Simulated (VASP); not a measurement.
# Li (Im-3m) in VASP: single point with r2SCAN

Aim: the single point of Li with r2SCAN.

Program: VASP 6.6.1. These are calculated values, not measurements. Logs are shortened: lines on timing, memory, paths and dates and some standing lists are left out, and cuts for length are marked.

## Step 1: The cell of the first run

The structure is cubic, space group Im-3m (No. 229). The conventional cell has a = 3.477 Å, b = 3.477 Å, c = 3.477 Å, α = 90.00°, β = 90.00°, γ = 90.00°. Within 4.0 Å of Li (site symmetry m-3m) lie 14 Li at 3.01 to 3.48 Å.

## Step 2: Single point, r2SCAN

The input, POSCAR:

```
Li
1.0
   -1.7384291680      1.7384291680      1.7384291680
    1.7384291680     -1.7384291680      1.7384291680
    1.7384291680      1.7384291680     -1.7384291680
Li
1
Direct
    0.0000000000      0.0000000000      0.0000000000
```

The input, INCAR.step1:

```
SYSTEM = Li
PREC     = Accurate       ! precision mode
ENCUT    = 830            ! plane-wave cutoff, eV
ISMEAR   = 0              ! smearing method
SIGMA    = 0.1            ! smearing width, eV
LREAL    = .False.        ! projectors in reciprocal space
LASPH    = .True.         ! aspherical terms in the spheres
NELM     = 120            ! most SCF steps
NBANDS   = 8              ! bands
GGA      = PE             ! functional
ALGO     = Normal         ! electronic algorithm
EDIFF    = 1E-5           ! SCF threshold, eV
LWAVE    = .True.         ! write WAVECAR
LCHARG   = .False.        ! write CHGCAR
GGA_COMPAT= .False.
```

The input, INCAR.step2:

```
SYSTEM = Li
PREC     = Accurate       ! precision mode
ENCUT    = 830            ! plane-wave cutoff, eV
EDIFF    = 1E-6           ! SCF threshold, eV
ISMEAR   = 0              ! smearing method
SIGMA    = 0.1            ! smearing width, eV
LREAL    = .False.        ! projectors in reciprocal space
LASPH    = .True.         ! aspherical terms in the spheres
NELM     = 120            ! most SCF steps
ALGO     = Normal         ! electronic algorithm
ISIF     = 2              ! what is computed and relaxed
LWAVE    = .False.        ! write WAVECAR
LCHARG   = .True.         ! write CHGCAR
METAGGA  = R2SCAN         ! meta-GGA
LMIXTAU  = .True.       
LELF     = .True.         ! ELF
LVHAR    = .True.       
NBANDS   = 8              ! bands
ISTART   = 1            
GGA_COMPAT= .False.
```

The input, KPOINTS:

```
Automatic mesh
0
Gamma
  16 16 16
  0 0 0
```

Potentials or basis: VASP PAW PBE potentials, release 64 (Li_sv).

Started as:

```bash
cat potpaw_PBE.64/Li_sv/POTCAR > POTCAR
cp INCAR.step1 INCAR
mpirun -np 1 vasp_std > vasp.out
cp INCAR.step2 INCAR
mpirun -np 1 vasp_std > vasp.out
```

OUTCAR:

```text
SYSTEM = Li
   PREC = Accurate
   ENCUT = 830
   EDIFF = 1E-6
   ISMEAR = 0
   LREAL = .False.
   LASPH = .True.
   NELM = 120
   ISIF = 2
   METAGGA = R2SCAN
   ISTART = 1

 ion  position               nearest neighbor table
   1  0.000  0.000  0.000-

  LATTYP: Found a body centered cubic cell.
 ALAT       =     3.4768583360

  Lattice vectors:

 A1 = (  -1.7384291680,   1.7384291680,   1.7384291680)
 A2 = (   1.7384291680,  -1.7384291680,   1.7384291680)
 A3 = (   1.7384291680,   1.7384291680,  -1.7384291680)

Analysis of symmetry for initial positions (statically):
=====================================================================
 Subroutine PRICEL returns:
 Original cell was already a primitive cell.

 Routine SETGRP: Setting up the symmetry group for a
 body centered cubic supercell.

 Subroutine GETGRP returns: Found 48 space group operations
 (whereof 48 operations were pure point group operations)
 out of a pool of 48 trial point group operations.

The static configuration has the point symmetry O_h .

Analysis of symmetry for dynamics (positions and initial velocities):
=====================================================================
 Subroutine PRICEL returns:
 Original cell was already a primitive cell.

 Routine SETGRP: Setting up the symmetry group for a
 body centered cubic supercell.

 Subroutine GETGRP returns: Found 48 space group operations
 (whereof 48 operations were pure point group operations)
 out of a pool of 48 trial point group operations.

The dynamic configuration has the point symmetry O_h .

 Subroutine INISYM returns: Found 48 space group operations
 (whereof 48 operations are pure point group operations),
 and found     1 'primitive' translations

----------------------------------------------------------------------------------------

                                     Primitive cell

  volume of cell :      21.0151

  direct lattice vectors                    reciprocal lattice vectors
    -1.738429168  1.738429168  1.738429168     0.000000000  0.287615975  0.287615975
     1.738429168 -1.738429168  1.738429168     0.287615975  0.000000000  0.287615975
     1.738429168  1.738429168 -1.738429168     0.287615975  0.287615975  0.000000000

  length of vectors
     3.011047644  3.011047644  3.011047644     0.406750413  0.406750413  0.406750413

  position of ions in fractional coordinates (direct lattice)
     0.000000000  0.000000000  0.000000000

  ion indices of the primitive-cell ions
   primitive index   ion index
                 1           1

----------------------------------------------------------------------------------------

 KPOINTS: Automatic mesh

Automatic generation of k-mesh.
 Grid dimensions read from file:
 generate k-points for:   16   16   16

 Generating k-lattice:

  Cartesian coordinates                     Fractional coordinates (reciprocal lattice)
     0.000000000  0.017975998  0.017975998     0.062500000  0.000000000  0.000000000
     0.017975998  0.000000000  0.017975998     0.000000000  0.062500000  0.000000000
     0.017975998  0.017975998  0.000000000     0.000000000  0.000000000  0.062500000

  Length of vectors
     0.025421901  0.025421901  0.025421901

  Shift w.r.t. Gamma in fractional coordinates (k-lattice)
     0.000000000  0.000000000  0.000000000

 Subroutine IBZKPT returns following result:
 ===========================================

 Found    145 irreducible k-points:

 Following reciprocal coordinates:
            Coordinates               Weight
  0.000000  0.000000  0.000000      1.000000
  0.062500  0.000000  0.000000     12.000000
  0.125000  0.000000  0.000000     12.000000
  0.187500  0.000000  0.000000     12.000000
  0.250000  0.000000  0.000000     12.000000
  0.312500  0.000000  0.000000     12.000000
[... 16 lines left out ...]
  0.187500  0.187500  0.000000     24.000000
  0.250000  0.187500  0.000000     48.000000
 [... further k-points ...]
   k-points           NKPTS =    145   k-points in BZ     NKDIM =    145   number of bands    NBANDS=      8
   number of dos      NEDOS =    301   number of ions     NIONS =      1
   total plane-waves  NPLWV =  21952
   dimension x,y,z NGX =    28 NGY =   28 NGZ =   28
   dimension x,y,z NGXF=    56 NGYF=   56 NGZF=   56
   ions per type =               1
   NGX,Y,Z   is equivalent  to a cutoff of  15.46, 15.46, 15.46 a.u.
   NGXF,Y,Z  is equivalent  to a cutoff of  30.92, 30.92, 30.92 a.u.
 SYSTEM =  Li
   PREC   = accura    normal or accurate (medium, high low for compatibility)
   ISTART =      1    job   : 0-new  1-cont  2-samecut
   ICHARG =      0    charge: 1-file 2-atom 10-const
   ISPIN  =      1    spin polarized calculation?
   LNONCOLLINEAR =      F non collinear calculations
   LSORBIT =      F    spin-orbit coupling
   LASPH  =      T    aspherical Exc in radial PAW
   ENCUT  =  830.0 eV  61.00 Ry    7.81 a.u.   7.07  7.07  7.07*2*pi/ulx,y,z
   NELM   =    120;   NELMIN=  2; NELMDL=  0     # of ELM steps
   EDIFF  = 0.1E-05   stopping-criterion for ELM
   LREAL  =      F    real-space projection
[... 7 lines left out ...]
   TEBEG  =    0.0;   TEEND  =   0.0 temperature during run
   PSTRESS=    0.0 pullay stress
   NELECT =       3.0000    total number of electrons
   NUPDOWN=      -1.0000    fix difference up-down
   EMIN   =  10.00;   EMAX   =-10.00  energy-range for DOS
   EFERMI =   0.00;   METHOD = LEGACY
   ISMEAR =     0;   SIGMA  =   0.10  broadening in eV -4-tet -1-fermi 0-gaus
   EFERMI_NEDOS =   21; number of points for ismear=-14 and -15
   IALGO  =     38    algorithm
   IMIX   =      4    mixing-type and parameters
     AMIX     =   0.40;   BMIX     =  1.00
     AMIX_MAG =   1.60;   BMIX_MAG =  1.00
  volume/ion in A,a.u.               =      21.02       141.82
  Fermi-wavevector in a.u.,A,eV,Ry     =   0.855602  1.616853  9.960201  0.732054
  Thomas-Fermi vector in A             =   1.972376
   LORBIT       =      0    0 simple, 1 ext, 2 COOP (PROOUT), +10 PAW based schemes
   METAGGA = R2SCAN    functional components
   LHFCALC =     F    Hartree Fock is set to
   AEXX    =    0.0000 exact exchange contribution
   IVDW    =     0    specifies the selected vdW correction
   LEPSILON=     F    determine dielectric tensor
   LRPA    =     F    only Hartree local field effects (RPA)
 non-spin polarized calculation
 Gauss-broadening in eV      SIGMA  =   0.10
  energy-cutoff  :      830.00
  volume of cell :       21.02
 maximum number of plane-waves:      1165
   NGX = 15   NGY = 15   NGZ = 15

 number of electron       3.0000002 magnetization

 Free energy of the ion-electron system (eV)
  ---------------------------------------------------
  ext. energy  EPLUGINS =         0.00000000
  ---------------------------------------------------
  free energy    TOTEN  =        -2.38428852 eV

  energy without entropy =       -2.38156638  energy(sigma->0) =       -2.38292745

 E-fermi :   0.5238     XC(G=0):  -7.3541

 val. band max:        0.4963358391   @ k =   0.2500   0.2500   0.0000
 cond. band min:       0.5360499956   @ k =   0.3125   0.1875   0.0000
 fundamental gap:      0.0397141566
 Fermi energy:         0.5237844030

 k-point     1 :       0.0000    0.0000    0.0000
  band No.  band energies     occupation
      1     -47.5879      2.00000
      2      -3.2976      2.00000
      3      16.4332      0.00000
      4      16.4332      0.00000
      5      16.4332      0.00000
      6      20.6246      0.00000
      7      20.6246      0.00000
      8      20.6246      0.00000

 k-point     2 :       0.0625    0.0000    0.0000
  band No.  band energies     occupation
      1     -47.5872      2.00000
      2      -3.2178      2.00000
      3      15.8003      0.00000
      4      15.9697      0.00000
      5      16.2737      0.00000
      6      19.6135      0.00000
      7      19.6708      0.00000
      8      21.0761      0.00000

 k-point     3 :       0.1250    0.0000    0.0000
  band No.  band energies     occupation
      1     -47.5853      2.00000
      2      -2.9787      2.00000
      3      14.0628      0.00000
      4      15.0435      0.00000
      5      15.8263      0.00000
      6      18.3942      0.00000
      7      18.6780      0.00000
      8      20.7127      0.00000

 k-point     4 :       0.1875    0.0000    0.0000
  band No.  band energies     occupation
      1     -47.5824      2.00000
      2      -2.5803      2.00000
      3      11.8984      0.00000
      4      14.0958      0.00000
      5      15.2093      0.00000
      6      17.2709      0.00000
      7      18.3077      0.00000
      8      20.8275      0.00000

 k-point     5 :       0.2500    0.0000    0.0000
  band No.  band energies     occupation
      1     -47.5790      2.00000
      2      -2.0243      2.00000
      3       9.7448      0.00000
      4      13.2676      0.00000
      5      14.5721      0.00000
      6      16.3418      0.00000
      7      18.2035      0.00000
      8      21.3085      0.00000
[... 177 lines left out ...]
 k-point    22 :       0.4375    0.1250    0.0000
  band No.  band energies     occupation
      1     -47.5695      2.00000
      2       1.1265      0.00000
      3       3.9611      0.00000
      4       9.9446      0.00000
      5      12.1804      0.00000
      6      17.3529      0.00000
      7      19.4187      0.00000
      8      24.3381      0.00000

 k-point    23 :       0.1875    0.1875    0.0000
  band No.  band energies     occupation
      1     -47.5748      2.00000
      2      -1.1459      2.00000
      3       8.4809      0.00000
      4      10.0268      0.00000
      5      12.9743      0.00000
      6      18.3696      0.00000
      7      19.0590      0.00000
      8      22.2627      0.00000

 k-point    24 :       0.2500    0.1875    0.0000
  band No.  band energies     occupation
      1     -47.5722      2.00000
      2      -0.3603      2.00000
      3       6.8757      0.00000
      4       9.2268      0.00000
      5      12.5330      0.00000
      6      18.4890      0.00000
      7      19.4407      0.00000
      8      22.9996      0.00000

 [... further k-points ...]

------------------------ aborting loop because EDIFF is reached ----------------------------------------

  FORCE on cell =-STRESS in cart. coord.  units (eV):
  Direction    XX          YY          ZZ          XY          YZ          ZX
  --------------------------------------------------------------------------------------
  -------------------------------------------------------------------------------------
  Total       -0.0136212     -0.0136212     -0.0136212     -0.0000000     -0.0000000      0.0000000
  in kB       -1.0384735     -1.0384735     -1.0384735     -0.0000000     -0.0000000      0.0000000
  external PRESSURE =      -1.0384735 kB  Pullay stress =       0.0000000 kB

 VOLUME and BASIS-vectors are now :
 -----------------------------------------------------------------------------
  energy-cutoff  :      830.00
  volume of cell :       21.02
      direct lattice vectors                 reciprocal lattice vectors
    -1.738429168  1.738429168  1.738429168     0.000000000  0.287615975  0.287615975
     1.738429168 -1.738429168  1.738429168     0.287615975  0.000000000  0.287615975
     1.738429168  1.738429168 -1.738429168     0.287615975  0.287615975  0.000000000

 POSITION                                       TOTAL-FORCE (eV/Angst)
 -----------------------------------------------------------------------------------
      0.00000      0.00000      0.00000         0.000000      0.000000      0.000000
 -----------------------------------------------------------------------------------
    total drift:                               -0.000000     -0.000000     -0.000000

  FREE ENERGIE OF THE ION-ELECTRON SYSTEM (eV)
  ---------------------------------------------------
  free  energy   TOTEN  =        -2.3842885155 eV

  energy  without entropy=       -2.3815663821  energy(sigma->0) =       -2.38292745
```

Wall time 6.1 min (1 thread of Intel Xeon 8481C, shared host); peak memory 0.18 GiB.

What came out:

- Free energy: -2.3843 eV
- Pressure: -0.1 GPa
- Band gap on the k mesh: zero (an odd number of electrons rules out a gap without spin polarisation)

Caveat: the PAW data sets were made with another functional, which shifts forces and pressure a little.

The gap in the log of VASP goes by the Fermi energy; the results here count the filled bands.